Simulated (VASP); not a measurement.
# Al3Ni3F in VASP: relaxation of the atoms with PBEsol

Aim: the relaxation of the atoms of Al3Ni3F with PBEsol.

All numbers are computed with VASP 6.6.1; they aren't measurements. Logs are shortened: lines on timing, memory, paths and dates and some standing lists are left out, and cuts for length are marked.

### Step 1. The cell of the first run

The cell holds a slab with vacuum, 7 atoms: a = 2.862 Å, b = 2.862 Å, c = 26.155 Å, α = 90.00°, β = 90.00°, γ = 90.00°.

### Step 2. Relaxation of the atoms, PBEsol

INCAR

```
PREC = Accurate
ENCUT = 520
EDIFF = 1E-7
ISMEAR = 0
SIGMA = 0.1
LREAL = False
LASPH = True
NELM = 120
ALGO = Normal
ISIF = 2
LWAVE = False
LCHARG = False
LDIPOL = True
IDIPOL = 3
DIPOL = 0.5 0.5 0.487
GGA = PS
IBRION = 2
NSW = 90
EDIFFG = -0.03
GGA_COMPAT = False
NELMIN = 4
NELMDL = -8
KPAR = 4
```

KPOINTS

```
regular mesh
0
Gamma
  10 10 1
```

POSCAR

```
Al3Ni3F
1.0
    2.8621655562      0.0000000000      0.0000000000
    0.0000000000      2.8621655562      0.0000000000
    0.0000000000      0.0000000000     26.1554138905
Ni Al F
3 3 1
Selective dynamics
Direct
    0.5000000000      0.5000000000      0.3249805198  F F F
    0.5000000000      0.5000000000      0.4344097021  F F F
    0.5000000000      0.5000000000      0.5461081300  T T T
    0.0000000000      0.0000000000      0.3796951109  F F F
    0.0000000000      0.0000000000      0.4892465214  T T T
    0.0000000000      0.0000000000      0.5974672255  T T T
    0.0000000000      0.5000000000      0.6379942080  T T T
```

Potentials or basis: VASP PAW PBE potentials, release 64 (Ni, Al, F).

The run is started by

```bash
cat potpaw_PBE.64/Ni/POTCAR potpaw_PBE.64/Al/POTCAR potpaw_PBE.64/F/POTCAR > POTCAR
mpirun -np 4 vasp_std > vasp.out
```

OUTCAR:

```text
PREC = Accurate
   ENCUT = 520
   EDIFF = 1E-7
   ISMEAR = 0
   LREAL = False
   LASPH = True
   NELM = 120
   ISIF = 2
   GGA = PS
   IBRION = 2
   NSW = 90
   EDIFFG = -0.03
   NELMIN = 4
   NELMDL = -8

 ion  position               nearest neighbor table
   1  0.500  0.500  0.325-   4 2.48   4 2.48   4 2.48   4 2.48   2 2.86
   2  0.500  0.500  0.434-   4 2.48   4 2.48   4 2.48   4 2.48   5 2.48   5 2.48   5 2.48   5 2.48
                             1 2.86   3 2.92
   3  0.500  0.500  0.546-   6 2.43   6 2.43   6 2.43   6 2.43   5 2.51   5 2.51   5 2.51   5 2.51
                             2 2.92
   4  0.000  0.000  0.380-   1 2.48   1 2.48   1 2.48   1 2.48   2 2.48   2 2.48   2 2.48   2 2.48
                             5 2.87
   5  0.000  0.000  0.489-   2 2.48   2 2.48   2 2.48   2 2.48   3 2.51   3 2.51   3 2.51   3 2.51
                             6 2.83   4 2.87
   6  0.000  0.000  0.597-   7 1.78   7 1.78   3 2.43   3 2.43   3 2.43   3 2.43   5 2.83
   7  0.000  0.500  0.638-   6 1.78   6 1.78

  LATTYP: Found a simple tetragonal cell.
 ALAT       =     2.8621655562
 C/A-ratio  =     9.1383301828

  Lattice vectors:

 A1 = (   2.8621655562,   0.0000000000,   0.0000000000)
 A2 = (   0.0000000000,   2.8621655562,   0.0000000000)
 A3 = (   0.0000000000,   0.0000000000,  26.1554138905)

Analysis of symmetry for initial positions (statically):
=====================================================================
 Subroutine PRICEL returns:
 Original cell was already a primitive cell.

 Routine SETGRP: Setting up the symmetry group for a
 simple tetragonal supercell.

 Subroutine GETGRP returns: Found  4 space group operations
 (whereof  4 operations were pure point group operations)
 out of a pool of 16 trial point group operations.

The static configuration has the point symmetry C_2v.

Analysis of symmetry for dynamics (positions and initial velocities):
=====================================================================
 Subroutine PRICEL returns:
 Original cell was already a primitive cell.

 Routine SETGRP: Setting up the symmetry group for a
 simple tetragonal supercell.

 Subroutine GETGRP returns: Found  4 space group operations
 (whereof  4 operations were pure point group operations)
 out of a pool of 16 trial point group operations.

The dynamic configuration has the point symmetry C_2v.

Analysis of constrained symmetry for selective dynamics:
=====================================================================
 Subroutine PRICEL returns:
 Original cell was already a primitive cell.

 Routine SETGRP: Setting up the symmetry group for a
 simple tetragonal supercell.

 Subroutine GETGRP returns: Found  4 space group operations
 (whereof  4 operations were pure point group operations)
 out of a pool of 16 trial point group operations.

The constrained configuration has the point symmetry C_2v.

 Subroutine INISYM returns: Found  4 space group operations
 (whereof  4 operations are pure point group operations),
 and found     1 'primitive' translations

----------------------------------------------------------------------------------------

                                     Primitive cell

  volume of cell :     214.2649

  direct lattice vectors                    reciprocal lattice vectors
     2.862165556  0.000000000  0.000000000     0.349385799  0.000000000  0.000000000
     0.000000000  2.862165556  0.000000000     0.000000000  0.349385799  0.000000000
     0.000000000  0.000000000 26.155413891     0.000000000  0.000000000  0.038233002

  length of vectors
     2.862165556  2.862165556 26.155413891     0.349385799  0.349385799  0.038233002

  position of ions in fractional coordinates (direct lattice)
     0.500000000  0.500000000  0.324980520
     0.500000000  0.500000000  0.434409702
     0.500000000  0.500000000  0.546108130
     0.000000000  0.000000000  0.379695111
     0.000000000  0.000000000  0.489246521
     0.000000000  0.000000000  0.597467225
     0.000000000  0.500000000  0.637994208

[... 37 lines left out ...]
            Coordinates               Weight
  0.000000  0.000000  0.000000      1.000000
  0.100000  0.000000  0.000000      2.000000
  0.000000  0.100000  0.000000      2.000000
  0.200000  0.000000  0.000000      2.000000
  0.000000  0.200000  0.000000      2.000000
  0.300000  0.000000  0.000000      2.000000
[... 16 lines left out ...]
 -0.200000  0.300000  0.000000      4.000000
  0.400000  0.200000  0.000000      4.000000
 [... further k-points ...]
   k-points           NKPTS =     36   k-points in BZ     NKDIM =     36   number of bands    NBANDS=     27
   number of dos      NEDOS =    301   number of ions     NIONS =      7
   total plane-waves  NPLWV = 112896
   dimension x,y,z NGX =    24 NGY =   24 NGZ =  196
   dimension x,y,z NGXF=    48 NGYF=   48 NGZF=  392
   ions per type =               3   3   1
   NGX,Y,Z   is equivalent  to a cutoff of  13.94, 13.94, 12.46 a.u.
   NGXF,Y,Z  is equivalent  to a cutoff of  27.88, 27.88, 24.92 a.u.
 SYSTEM =  unknown system
   PREC   = accura    normal or accurate (medium, high low for compatibility)
   ISTART =      0    job   : 0-new  1-cont  2-samecut
   ICHARG =      2    charge: 1-file 2-atom 10-const
   ISPIN  =      1    spin polarized calculation?
   LNONCOLLINEAR =      F non collinear calculations
   LSORBIT =      F    spin-orbit coupling
   LASPH  =      T    aspherical Exc in radial PAW
   ENCUT  =  520.0 eV  38.22 Ry    6.18 a.u.   5.32  5.32 48.63*2*pi/ulx,y,z
   NELM   =    120;   NELMIN=  4; NELMDL= -8     # of ELM steps
   EDIFF  = 0.1E-06   stopping-criterion for ELM
   LREAL  =      F    real-space projection
   EDIFFG = -.3E-01   stopping-criterion for IOM
   NSW    =     90    number of steps for IOM
   IBRION =      2    ionic relax: 0-MD 1-quasi-New 2-CG
   NFREE  =      1    steps in history (QN), initial steepest desc. (CG)
   ISIF   =      2    stress and relaxation
   ISYM   =      2    0-nonsym 1-usesym 2-fastsym
   POTIM  = 0.5000    time-step for ionic-motion
   TEBEG  =    0.0;   TEEND  =   0.0 temperature during run
   PSTRESS=    0.0 pullay stress
   NELECT =      46.0000    total number of electrons
   NUPDOWN=      -1.0000    fix difference up-down
   EMIN   =  10.00;   EMAX   =-10.00  energy-range for DOS
   EFERMI =   0.00;   METHOD = LEGACY
   ISMEAR =     0;   SIGMA  =   0.10  broadening in eV -4-tet -1-fermi 0-gaus
   EFERMI_NEDOS =   21; number of points for ismear=-14 and -15
   IALGO  =     38    algorithm
   IMIX   =      4    mixing-type and parameters
     AMIX     =   0.40;   BMIX     =  1.00
     AMIX_MAG =   1.60;   BMIX_MAG =  1.00
  volume/ion in A,a.u.               =      30.61       206.56
  Fermi-wavevector in a.u.,A,eV,Ry     =   0.980266  1.852433 13.074118  0.960921
  Thomas-Fermi vector in A             =   2.111182
   LORBIT       =      0    0 simple, 1 ext, 2 COOP (PROOUT), +10 PAW based schemes
   GGA     = PS    functional components
   LHFCALC =     F    Hartree Fock is set to
   AEXX    =    0.0000 exact exchange contribution
   IVDW    =     0    specifies the selected vdW correction
   LEPSILON=     F    determine dielectric tensor
   LRPA    =     F    only Hartree local field effects (RPA)
 conjugate gradient relaxation of ions
 non-spin polarized calculation
 Gauss-broadening in eV      SIGMA  =   0.10
  energy-cutoff  :      520.00
  volume of cell :      214.26
 maximum number of plane-waves:      5817
 NGX is ok and might be reduce to    24
   NGX = 11   NGY = 11   NGZ = 97

--------------------------------------- Ionic step        1  -------------------------------------------

 number of electron      46.0000013 magnetization

 Free energy of the ion-electron system (eV)
  ---------------------------------------------------
  ext. energy  EPLUGINS =         0.00000000
  ---------------------------------------------------
  free energy    TOTEN  =       -38.24378634 eV

  energy without entropy =      -38.23118393  energy(sigma->0) =      -38.23748514

------------------------ aborting loop because EDIFF is reached ----------------------------------------

  FORCE on cell =-STRESS in cart. coord.  units (eV):
  Direction    XX          YY          ZZ          XY          YZ          ZX
  --------------------------------------------------------------------------------------
  -------------------------------------------------------------------------------------
  Total       -0.2020544     -2.3944898      3.5847522      0.0000000      0.0000000      0.0000000
  in kB       -1.5108725    -17.9049238     26.8051734      0.0000000      0.0000000      0.0000000
  external PRESSURE =       2.4631257 kB  Pullay stress =       0.0000000 kB
[... 104 lines left out ...]
  FREE ENERGIE OF THE ION-ELECTRON SYSTEM (eV)
  ---------------------------------------------------
  free  energy   TOTEN  =       -38.5132901741 eV

  energy  without entropy=      -38.5022234646  energy(sigma->0) =      -38.50775682

 dipolmoment           0.000000      0.000000     -0.012958 electrons x Angstroem

[... ionic steps 4 to 15 ...]

--------------------------------------- Ionic step       16  -------------------------------------------

 number of electron      46.0000032 magnetization

------------------------ aborting loop because EDIFF is reached ----------------------------------------
[... 77 lines left out ...]
--------------------------------------- Ionic step       18  -------------------------------------------

 number of electron      46.0000032 magnetization

 dipolmoment           0.000000      0.000000      0.016577 electrons x Angstroem

 Free energy of the ion-electron system (eV)
  ---------------------------------------------------
  ext. energy  EPLUGINS =         0.00000000
  ---------------------------------------------------
  free energy    TOTEN  =       -38.59999423 eV

  energy without entropy =      -38.58673640  energy(sigma->0) =      -38.59336531

 E-fermi :   0.4048     XC(G=0):  -5.1191

 val. band max:        0.3976367543   @ k =   0.5000   0.5000   0.0000
 cond. band min:       0.4282714493   @ k =   0.5000   0.4000   0.0000
 fundamental gap:      0.0306346950
 Fermi energy:         0.4047999109

 k-point     1 :       0.0000    0.0000    0.0000
  band No.  band energies     occupation
      1     -25.0741      2.00000
      2     -10.4544      2.00000
      3      -9.1781      2.00000
      4      -7.6763      2.00000
      5      -6.4268      2.00000
      6      -5.9522      2.00000
[... 709 lines left out ...]
     26       3.1473      0.00000
     27       4.1742      0.00000

 [... further k-points ...]

------------------------ aborting loop because EDIFF is reached ----------------------------------------

 vacuum level on the upper side and lower side of the slab       (xc-potential included)         0.166        -0.194

  FORCE on cell =-STRESS in cart. coord.  units (eV):
  Direction    XX          YY          ZZ          XY          YZ          ZX
  --------------------------------------------------------------------------------------
  -------------------------------------------------------------------------------------
  Total       -1.2227164     -5.2697472     -0.6233943      0.0000000      0.0000000      0.0000000
  in kB       -9.1429260    -39.4048128     -4.6614634      0.0000000      0.0000000      0.0000000
  external PRESSURE =     -17.7364008 kB  Pullay stress =       0.0000000 kB
[... 22 lines left out ...]
  FREE ENERGIE OF THE ION-ELECTRON SYSTEM (eV)
  ---------------------------------------------------
  free  energy   TOTEN  =       -38.5999942297 eV

  energy  without entropy=      -38.5867363956  energy(sigma->0) =      -38.59336531

 reached required accuracy - stopping structural energy minimisation

 vacuum level on the upper side and lower side of the slab         5.474         5.107
```

Wall time 18 min (4 MPI ranks of Intel Xeon Platinum 8259CL at 2.50GHz (Skylake/Cascade Lake), shared host); peak memory 0.47 GiB.

What came out:

```yaml
Free_energy: -38.6000 eV
Energy_gained_by_relaxing: 50.9 meV/atom
Ionic_steps: 18
Band_gap_on_the_k_mesh: zero (bands 23 and 24 overlap by 1.24 eV)
```

The path:
```csv
step,energy change (eV),largest force on free atoms (eV/Å),pressure (GPa)
1,0.0000,2.9329,0.25
2,-0.2636,1.4862,-1.16
3,-0.2695,1.1064,-1.03
4,-0.3414,0.3409,-1.30
5,-0.3483,0.2642,-1.37
6,-0.3522,0.0936,-1.42
7,-0.3532,0.0600,-1.46
8,-0.3536,0.0490,-1.48
9,-0.3544,0.0839,-1.53
10,-0.3544,0.2149,-1.64
11,-0.3547,0.1313,-1.58
12,-0.3549,0.1241,-1.60
13,-0.3553,0.1028,-1.63
14,-0.3558,0.0602,-1.69
15,-0.3560,0.0564,-1.81
16,-0.3561,0.0369,-1.78
17,-0.3561,0.0303,-1.78
18,-0.3562,0.0101,-1.77
```

Final structure:
```yaml
crystal:
  lattice:
    - [2.86217, 0.00000, 0.00000]
    - [0.00000, 2.86217, 0.00000]
    - [0.00000, 0.00000, 26.15541]
  atoms:
    - { symbol: Ni, position: [0.50000, 0.50000, 0.32498] }
    - { symbol: Ni, position: [0.50000, 0.50000, 0.43441] }
    - { symbol: Ni, position: [0.50000, 0.50000, 0.54218] }
    - { symbol: Al, position: [0.00000, 0.00000, 0.37970] }
    - { symbol: Al, position: [0.00000, 0.00000, 0.48793] }
    - { symbol: Al, position: [0.00000, 0.00000, 0.59882] }
    - { symbol: F, position: [0.00000, 0.50000, 0.64658] }
```

Caveat: the PAW data sets were made with another functional, which shifts forces and pressure a little; the run has no spin polarisation. With open d or f shells a metallic result of PBEsol can be an artefact of self-interaction; +U or a hybrid may open a gap.

The gap in the log of VASP goes by the Fermi energy; the results here count the filled bands.